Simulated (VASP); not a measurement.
A run of VASP 6.6.1 is set up as follows.

The input INCAR:

```
SYSTEM = K
PREC = Accurate ; ENCUT = 500
EDIFF = 1E-6 ; ISMEAR = -1
SIGMA = 0.08 ; LREAL = .False.
LASPH = .True. ; NELM = 120
ALGO = Normal ; ISIF = 2
LWAVE = .False. ; LCHARG = .False.
GGA = PS ; NBANDS = 10
GGA_COMPAT = .False.
```

KPOINTS

```
Automatic mesh
0
Gamma
  13 13 13
  0 0 0
```

The input POSCAR:

```
K
1.0
    0.0000000000      2.6055160996      2.6055160996
    2.6055160996      0.0000000000      2.6055160996
    2.6055160996      2.6055160996      0.0000000000
K
1
Direct
    0.0000000000      0.0000000000      0.0000000000
```

Potentials or basis: VASP PAW PBE potentials, release 64 (K_sv).

Run with:

```console
$ cat potpaw_PBE.64/K_sv/POTCAR > POTCAR
$ mpirun -np 1 vasp_std > vasp.out
```

Question: Predict the band gap on the k mesh.

Answer: Zero (an odd number of electrons rules out a gap without spin polarisation).

Question: Estimate the pressure.

Answer: 9.1 GPa.

Caveat: the cell stands under pressure; the PAW data sets were made with another functional, which shifts forces and pressure a little.

Cost: the PBEsol single point behind this needed 42 s of wall time on one MPI rank of Intel Xeon 8481C. The host was shared with other jobs, which can slow a run.
